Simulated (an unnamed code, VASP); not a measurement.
ZnB6: VASP beside the unnamed code

The input INCAR:

```
ALGO = Normal
EDIFF = 1E-7
EDIFFG = -0.01
ENCUT = 500
GGA = PE
GGA_COMPAT = F
IBRION = 2
ISIF = 3
ISMEAR = 0
LASPH = T
LCHARG = F
LREAL = F
LWAVE = F
NELM = 120
NELMIN = 4
NSW = 100
PREC = Accurate
SIGMA = 0.1
```

Contents of KPOINTS:

```
k-points
0
Gamma
  10 10 10
```

POSCAR

```
ZnB6
1.0
    4.1966150513      0.0000000000      0.0000000000
    0.0000000000      4.1966150513      0.0000000000
    0.0000000000      0.0000000000      4.2210818905
Zn B
1 6
Direct
    0.5000000000      0.5000000000      0.6444617886
    0.7056786013      0.0000000000      0.5578103913
    0.2943213987      0.0000000000      0.5578103913
    0.0000000000      0.7056786013      0.5578103913
    0.0000000000      0.2943213987      0.5578103913
    0.0000000000      0.0000000000      0.8650257505
    0.0000000000      0.0000000000      0.2592261390
```

Input for the unnamed code:

```yaml
crystal:
  lattice:
    - [4.1966150513, 0.0, 0.0]
    - [0.0, 4.1966150513, 0.0]
    - [0.0, 0.0, 4.2210818905]
  atoms:
    - { symbol: Zn, position: [0.5, 0.5, 0.6444617886] }
    - { symbol: B, position: [0.7056786013, 0.0, 0.5578103913] }
    - { symbol: B, position: [0.2943213987, 0.0, 0.5578103913] }
    - { symbol: B, position: [0.0, 0.7056786013, 0.5578103913] }
    - { symbol: B, position: [0.0, 0.2943213987, 0.5578103913] }
    - { symbol: B, position: [0.0, 0.0, 0.8650257505] }
    - { symbol: B, position: [0.0, 0.0, 0.259226139] }
basis:
  ecutwfc: 420
kpoints:
  mp_grid: { grid: [10, 10, 10] }
hamiltonian:
  xc: pbe
scf:
  occupations: { method: gaussian, width: 0.1 }
output:
  forces: true
  stress: true
  eigenvalues: true
relax:
  adjacent_minimum: "off"
  f_tol: 0.01
  max_steps: 80
  cell: { stress_tol: 0.05 }
```

Change from the starting cell: the structure that the rattled cell fell into.

Alike in both runs: task relaxation of cell and atoms; functional PBE; k mesh 10 × 10 × 10; occupations gaussian, width 0.1 eV; no spin polarisation.

```csv
,VASP,unnamed code
version,VASP 6.6.1,unnamed code
potentials or method,"VASP PAW PBE potentials, release 64 (Zn, B)","scalar-relativistic, plane waves, PAW"
plane-wave cutoff (eV),500,420
valence electrons in the cell,30,30
```

|  | VASP | unnamed code | unnamed code less VASP |
| --- | --- | --- | --- |
| gap on the k mesh at the Fermi level, each at its own relaxed structure (eV) | none | none | - |
| relaxed volume (Å³/atom) | 10.61 | 10.60 | -0.013 |
| relaxed length of the cell vector where the two differ most in proportion (Å) | 4.191 | 4.189 | -0.0026 |

A gap of «none» marks a metal or a gap that the smearing closes.

Wall times: PBE cell relaxation in the unnamed code, 82 s on one thread of Intel Xeon 6975P-C (Granite Rapids). Each time covers all that its run computed. The hosts were shared, so the times are rough. The unnamed code was a development build.
